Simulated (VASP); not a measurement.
# Sc (Fm-3m) in VASP: relaxation of cell and atoms with LDA

Aim: the relaxation of cell and atoms of Sc with LDA.

Program: VASP 6.6.1. These are calculated values, not measurements. Logs are shortened: lines on timing, memory, paths and dates and some standing lists are left out, and cuts for length are marked.

## (1) The cell of the first run

The structure is cubic, space group Fm-3m (No. 225). Conventional cell: a = 4.487 Å, b = 4.487 Å, c = 4.487 Å, α = 90.00°, β = 90.00°, γ = 90.00°. Sc (site symmetry m-3m) has 12 Sc at 3.17 Å within 4.2 Å.

This isn't the form of Sc at room conditions, which is hcp.

## (2) Relaxation of cell and atoms, LDA

File INCAR:

```
ALGO = Normal
EDIFF = 1E-7
EDIFFG = -0.005
ENCUT = 500
GGA = CA
GGA_COMPAT = F
IBRION = 2
ISIF = 3
ISMEAR = -1
LASPH = T
LCHARG = F
LREAL = F
LWAVE = F
NELM = 120
NELMIN = 4
NSW = 60
PREC = Accurate
SIGMA = 0.1
```

File KPOINTS:

```
k-points
0
Gamma
  15 15 15
```

File POSCAR:

```
Sc
1.0
    0.0000000000      2.2435866753      2.2435866753
    2.2435866753      0.0000000000      2.2435866753
    2.2435866753      2.2435866753      0.0000000000
Sc
1
Direct
    0.0000000000      0.0000000000      0.0000000000
```

Potentials or basis: VASP PAW LDA potentials, release 64 (Sc_sv).

On the command line:

```console
> cat potpaw_LDA.64/Sc_sv/POTCAR > POTCAR
> mpirun -np 1 vasp_std > vasp.out
```

OUTCAR:

```text
EDIFF = 1E-7
   EDIFFG = -0.005
   ENCUT = 500
   GGA = CA
   IBRION = 2
   ISIF = 3
   ISMEAR = -1
   LASPH = T
   LREAL = F
   NELM = 120
   NELMIN = 4
   NSW = 60
   PREC = Accurate

 ion  position               nearest neighbor table
   1  0.000  0.000  0.000-

  LATTYP: Found a face centered cubic cell.
 ALAT       =     4.4871733506

  Lattice vectors:

 A1 = (   0.0000000000,   2.2435866753,   2.2435866753)
 A2 = (   2.2435866753,   0.0000000000,   2.2435866753)
 A3 = (   2.2435866753,   2.2435866753,   0.0000000000)

Analysis of symmetry for initial positions (statically):
=====================================================================
 Subroutine PRICEL returns:
 Original cell was already a primitive cell.

 Routine SETGRP: Setting up the symmetry group for a
 face centered cubic supercell.

 Subroutine GETGRP returns: Found 48 space group operations
 (whereof 48 operations were pure point group operations)
 out of a pool of 48 trial point group operations.

The static configuration has the point symmetry O_h .

Analysis of symmetry for dynamics (positions and initial velocities):
=====================================================================
 Subroutine PRICEL returns:
 Original cell was already a primitive cell.

 Routine SETGRP: Setting up the symmetry group for a
 face centered cubic supercell.

 Subroutine GETGRP returns: Found 48 space group operations
 (whereof 48 operations were pure point group operations)
 out of a pool of 48 trial point group operations.

The dynamic configuration has the point symmetry O_h .

 Subroutine INISYM returns: Found 48 space group operations
 (whereof 48 operations are pure point group operations),
 and found     1 'primitive' translations

----------------------------------------------------------------------------------------

                                     Primitive cell

  volume of cell :      22.5870

  direct lattice vectors                    reciprocal lattice vectors
     0.000000000  2.243586675  2.243586675    -0.222857448  0.222857448  0.222857448
     2.243586675  0.000000000  2.243586675     0.222857448 -0.222857448  0.222857448
     2.243586675  2.243586675  0.000000000     0.222857448  0.222857448 -0.222857448

  length of vectors
     3.172910705  3.172910705  3.172910705     0.386000422  0.386000422  0.386000422

  position of ions in fractional coordinates (direct lattice)
     0.000000000  0.000000000  0.000000000

  ion indices of the primitive-cell ions
   primitive index   ion index
                 1           1

----------------------------------------------------------------------------------------

 KPOINTS: k-points

Automatic generation of k-mesh.
 Grid dimensions read from file:
 generate k-points for:   15   15   15

 Generating k-lattice:

  Cartesian coordinates                     Fractional coordinates (reciprocal lattice)
    -0.014857163  0.014857163  0.014857163     0.066666667  0.000000000  0.000000000
     0.014857163 -0.014857163  0.014857163     0.000000000  0.066666667  0.000000000
     0.014857163  0.014857163 -0.014857163     0.000000000  0.000000000  0.066666667

  Length of vectors
     0.025733361  0.025733361  0.025733361

  Shift w.r.t. Gamma in fractional coordinates (k-lattice)
     0.000000000  0.000000000  0.000000000

 Subroutine IBZKPT returns following result:
 ===========================================

 Found    120 irreducible k-points:

 Following reciprocal coordinates:
            Coordinates               Weight
  0.000000  0.000000  0.000000      1.000000
  0.066667  0.000000  0.000000      8.000000
  0.133333  0.000000  0.000000      8.000000
  0.200000  0.000000  0.000000      8.000000
  0.266667  0.000000  0.000000      8.000000
  0.333333  0.000000  0.000000      8.000000
[... 16 lines left out ...]
  0.133333  0.133333  0.000000      6.000000
  0.200000  0.133333  0.000000     24.000000
 [... further k-points ...]
   k-points           NKPTS =    120   k-points in BZ     NKDIM =    120   number of bands    NBANDS=      9
   number of dos      NEDOS =    301   number of ions     NIONS =      1
   total plane-waves  NPLWV =  13824
   dimension x,y,z NGX =    24 NGY =   24 NGZ =   24
   dimension x,y,z NGXF=    48 NGYF=   48 NGZF=   48
   ions per type =               1
   NGX,Y,Z   is equivalent  to a cutoff of  12.57, 12.57, 12.57 a.u.
   NGXF,Y,Z  is equivalent  to a cutoff of  25.15, 25.15, 25.15 a.u.
 SYSTEM =  unknown system
   PREC   = accura    normal or accurate (medium, high low for compatibility)
   ISTART =      0    job   : 0-new  1-cont  2-samecut
   ICHARG =      2    charge: 1-file 2-atom 10-const
   ISPIN  =      1    spin polarized calculation?
   LNONCOLLINEAR =      F non collinear calculations
   LSORBIT =      F    spin-orbit coupling
   LASPH  =      T    aspherical Exc in radial PAW
   ENCUT  =  500.0 eV  36.75 Ry    6.06 a.u.   5.78  5.78  5.78*2*pi/ulx,y,z
   NELM   =    120;   NELMIN=  4; NELMDL= -5     # of ELM steps
   EDIFF  = 0.1E-06   stopping-criterion for ELM
   LREAL  =      F    real-space projection
   EDIFFG = -.5E-02   stopping-criterion for IOM
   NSW    =     60    number of steps for IOM
   IBRION =      2    ionic relax: 0-MD 1-quasi-New 2-CG
   NFREE  =      1    steps in history (QN), initial steepest desc. (CG)
   ISIF   =      3    stress and relaxation
   ISYM   =      2    0-nonsym 1-usesym 2-fastsym
   POTIM  = 0.5000    time-step for ionic-motion
   TEBEG  =    0.0;   TEEND  =   0.0 temperature during run
   PSTRESS=    0.0 pullay stress
   NELECT =      11.0000    total number of electrons
   NUPDOWN=      -1.0000    fix difference up-down
   EMIN   =  10.00;   EMAX   =-10.00  energy-range for DOS
   EFERMI =   0.00;   METHOD = LEGACY
   ISMEAR =    -1;   SIGMA  =   0.10  broadening in eV -4-tet -1-fermi 0-gaus
   EFERMI_NEDOS =   21; number of points for ismear=-14 and -15
   IALGO  =     38    algorithm
   IMIX   =      4    mixing-type and parameters
     AMIX     =   0.40;   BMIX     =  1.00
     AMIX_MAG =   1.60;   BMIX_MAG =  1.00
  volume/ion in A,a.u.               =      22.59       152.42
  Fermi-wavevector in a.u.,A,eV,Ry     =   1.288011  2.433988 22.571686  1.658972
  Thomas-Fermi vector in A             =   2.419991
   LORBIT       =      0    0 simple, 1 ext, 2 COOP (PROOUT), +10 PAW based schemes
   GGA     = CA    functional components
   LHFCALC =     F    Hartree Fock is set to
   AEXX    =    0.0000 exact exchange contribution
   IVDW    =     0    specifies the selected vdW correction
   LEPSILON=     F    determine dielectric tensor
   LRPA    =     F    only Hartree local field effects (RPA)
 conjugate gradient relaxation of ions
 non-spin polarized calculation
  energy-cutoff  :      500.00
  volume of cell :       22.59
 maximum number of plane-waves:       589
   NGX = 11   NGY = 11   NGZ = 11

--------------------------------------- Ionic step        1  -------------------------------------------

 number of electron      11.0000003 magnetization

 Free energy of the ion-electron system (eV)
  ---------------------------------------------------
  ext. energy  EPLUGINS =         0.00000000
  ---------------------------------------------------
  free energy    TOTEN  =        -6.71214697 eV

  energy without entropy =       -6.65623942  energy(sigma->0) =       -6.68419319

------------------------ aborting loop because EDIFF is reached ----------------------------------------

  FORCE on cell =-STRESS in cart. coord.  units (eV):
  Direction    XX          YY          ZZ          XY          YZ          ZX
  --------------------------------------------------------------------------------------
  -------------------------------------------------------------------------------------
  Total       -0.0360320     -0.0360320     -0.0360320     -0.0000000     -0.0000000      0.0000000
  in kB       -2.5558811     -2.5558811     -2.5558811     -0.0000000     -0.0000000      0.0000000
  external PRESSURE =      -2.5558811 kB  Pullay stress =       0.0000000 kB

 VOLUME and BASIS-vectors are now :
 -----------------------------------------------------------------------------
  energy-cutoff  :      500.00
  volume of cell :       22.59
      direct lattice vectors                 reciprocal lattice vectors
     0.000000000  2.243586675  2.243586675    -0.222857448  0.222857448  0.222857448
     2.243586675  0.000000000  2.243586675     0.222857448 -0.222857448  0.222857448
     2.243586675  2.243586675  0.000000000     0.222857448  0.222857448 -0.222857448
[... 36 lines left out ...]
 POSITION                                       TOTAL-FORCE (eV/Angst)
 -----------------------------------------------------------------------------------
      0.00000      0.00000      0.00000         0.000000      0.000000      0.000000
 -----------------------------------------------------------------------------------
    total drift:                                0.000000      0.000000     -0.000000

  FREE ENERGIE OF THE ION-ELECTRON SYSTEM (eV)
  ---------------------------------------------------
  free  energy   TOTEN  =        -6.7122201010 eV

  energy  without entropy=       -6.6567423895  energy(sigma->0) =       -6.68448125

--------------------------------------- Ionic step        3  -------------------------------------------

 number of electron      11.0000003 magnetization

 Free energy of the ion-electron system (eV)
  ---------------------------------------------------
  ext. energy  EPLUGINS =         0.00000000
  ---------------------------------------------------
  free energy    TOTEN  =        -6.71222320 eV

  energy without entropy =       -6.65667351  energy(sigma->0) =       -6.68444835

 E-fermi :   4.0788     XC(G=0): -10.5228

 val. band max:        4.0652214029   @ k =  -0.3333   0.4000   0.2000
 cond. band min:       4.0794542869   @ k =   0.4000   0.2000   0.0000
 fundamental gap:      0.0142328840
 Fermi energy:         4.0788376638

 k-point     1 :       0.0000    0.0000    0.0000
  band No.  band energies     occupation
      1     -44.5202      2.00000
      2     -23.2062      2.00000
      3     -23.2062      2.00000
      4     -23.2062      2.00000
      5      -1.2245      2.00000
      6       5.7229      0.00000
      7       5.7229      0.00000
      8       5.7229      0.00000
      9       7.2732      0.00000

 k-point     2 :       0.0667    0.0000    0.0000
  band No.  band energies     occupation
      1     -44.5163      2.00000
      2     -23.2314      2.00000
      3     -23.2094      2.00000
      4     -23.2094      2.00000
      5      -1.1011      2.00000
      6       5.6297      0.00000
      7       5.7704      0.00000
      8       5.7704      0.00000
      9       7.2388      0.00000
[... 253 lines left out ...]
 k-point    24 :       0.2000    0.1333    0.0000
  band No.  band energies     occupation
      1     -44.4874      2.00000
      2     -23.3660      2.00000
      3     -23.2557      2.00000
      4     -23.2512      2.00000
      5      -0.1735      2.00000
      6       4.9517      0.00032
      7       6.1066      0.00000
      8       6.1721      0.00000
      9       6.6112      0.00000

 [... further k-points ...]
[... 5 lines left out ...]
  --------------------------------------------------------------------------------------
  -------------------------------------------------------------------------------------
  Total        0.0002963      0.0002963      0.0002963     -0.0000000     -0.0000000     -0.0000000
  in kB        0.0211113      0.0211113      0.0211113     -0.0000000     -0.0000000     -0.0000000
  external PRESSURE =       0.0211113 kB  Pullay stress =       0.0000000 kB

 VOLUME and BASIS-vectors are now :
 -----------------------------------------------------------------------------
  energy-cutoff  :      500.00
  volume of cell :       22.49
      direct lattice vectors                 reciprocal lattice vectors
    -0.000000000  2.240338945  2.240338945    -0.223180515  0.223180515  0.223180515
     2.240338945 -0.000000000  2.240338945     0.223180515 -0.223180515  0.223180515
     2.240338945  2.240338945 -0.000000000     0.223180515  0.223180515 -0.223180515

 POSITION                                       TOTAL-FORCE (eV/Angst)
 -----------------------------------------------------------------------------------
      0.00000      0.00000      0.00000         0.000000      0.000000     -0.000000
 -----------------------------------------------------------------------------------
    total drift:                                0.000000      0.000000      0.000000

  FREE ENERGIE OF THE ION-ELECTRON SYSTEM (eV)
  ---------------------------------------------------
  free  energy   TOTEN  =        -6.7122231975 eV

  energy  without entropy=       -6.6566735068  energy(sigma->0) =       -6.68444835

 reached required accuracy - stopping structural energy minimisation
```

Run time: 20 s. Hardware: 1 thread of Intel Xeon (Emerald Rapids), shared host; peak memory 0.15 GiB.

What came out:

| Quantity | Value |
| --- | --- |
| Free energy | -6.7122 eV |
| Relaxed volume | 22.49 Å³/atom |
| Relaxed cell | a = 3.168 Å, b = 3.168 Å, c = 3.168 Å, α = 60.00°, β = 60.00°, γ = 60.00° |
| Space group after relaxing (to 0.1 Å) | Fm-3m (No. 225) |
| Energy gained by relaxing | 0.1 meV/atom |
| Ionic steps | 3 |
| Pressure after relaxing | 0.0 GPa |
| Band gap on the k mesh | zero (an odd number of electrons rules out a gap without spin polarisation) |

Final structure:
```
Sc
1.0
     0.00000    2.24034    2.24034
     2.24034    0.00000    2.24034
     2.24034    2.24034    0.00000
Sc
1
Direct
  0.00000 0.00000 0.00000
```
